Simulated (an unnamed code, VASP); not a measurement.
**Al3B2As in VASP and in the unnamed code**

INCAR

```
SYSTEM = Al3B2As
PREC = Accurate ; ENCUT = 600
EDIFF = 1E-6 ; ISMEAR = 0
SIGMA = 0.1 ; LREAL = .False.
LASPH = .True. ; NELM = 100
ALGO = Normal ; ISIF = 3
LWAVE = .False. ; LCHARG = .False.
GGA = PE ; IBRION = 2
NSW = 90 ; EDIFFG = -0.04
```

File KPOINTS:

```
Automatic mesh
0
Gamma
  4 4 4
  0 0 0
```

Contents of POSCAR:

```
Al3B2As
1.0
    2.6350232300     -4.2905860900      0.0000000000
    2.6350232300      4.2905860900      0.0000000000
    0.0000000000      0.0000000000      3.9554320700
Al B As
3 2 1
Direct
    0.1558577600      0.8441422400      0.0000000000
    0.8441422400      0.1558577600      0.0000000000
    0.0000000000      0.0000000000      0.5000000000
    0.0000000000      0.5000000000      0.5000000000
    0.5000000000      0.0000000000      0.5000000000
    0.5000000000      0.5000000000      0.0000000000
```

Input for the unnamed code:

```yaml
crystal:
  lattice:
    - [2.63502323, -4.29058609, 0.0]
    - [2.63502323, 4.29058609, 0.0]
    - [0.0, 0.0, 3.95543207]
  atoms:
    - { symbol: Al, position: [0.15585776, 0.84414224, 0.0] }
    - { symbol: Al, position: [0.84414224, 0.15585776, 0.0] }
    - { symbol: Al, position: [0.0, 0.0, 0.5] }
    - { symbol: B, position: [0.0, 0.5, 0.5] }
    - { symbol: B, position: [0.5, 0.0, 0.5] }
    - { symbol: As, position: [0.5, 0.5, 0.0] }
basis:
  ecutwfc: 420
kpoints:
  mp_grid: { grid: [4, 4, 4] }
hamiltonian:
  xc: pbe
scf:
  occupations: { method: gaussian, width: 0.1 }
  lower_state_search: "off"
output:
  forces: true
  stress: true
  eigenvalues: true
relax:
  adjacent_minimum: "off"
  f_tol: 0.04
  max_steps: 70
  cell: { stress_tol: 0.4 }
```

Change from the starting cell: species swapped into the LaNi3Rh2 type (Cmmm, No. 65).

Alike in both runs: task relaxation of cell and atoms; functional PBE; k mesh 4 × 4 × 4; occupations gaussian, width 0.1 eV; no spin polarisation.

|  | VASP | unnamed code |
| --- | --- | --- |
| version | VASP 6.6.1 | unnamed code |
| potentials or method | VASP PAW PBE potentials, release 64 (Al, B, As) | scalar-relativistic, plane waves, PAW |
| plane-wave cutoff (eV) | 600 | 420 |
| valence electrons in the cell | 20 | 30 |

```csv
,VASP,unnamed code,unnamed code less VASP
"gap on the k mesh at the Fermi level, each at its own relaxed structure (eV)",none,none,-
relaxed volume (Å³/atom),14.27,14.25,-0.029
relaxed length of the cell vector where the two differ most in proportion (Å),3.705,3.754,+0.0489
```

A gap of «none» marks a metal or a gap that the smearing closes. VASP's potentials hold 20 valence electrons a cell and the unnamed code's 30, so a difference there can come from the potentials and not from the codes.

The k mesh is coarse, so the values compare programs but aren't converged.

Cost of the runs:

- unnamed code: 73 s of wall time on 1 thread of an Arm Neoverse V1, started by `dft run input.yaml --threads 1 --pin off --max-ram 2560MiB --backend cpu --events-out ev --progress --plain --runs-dir out`.

Each run was timed once on a shared host, so it is rough. The unnamed code's time covers its whole relaxation, of 21 steps. The unnamed code was a development build. These times show the scale of the cost.
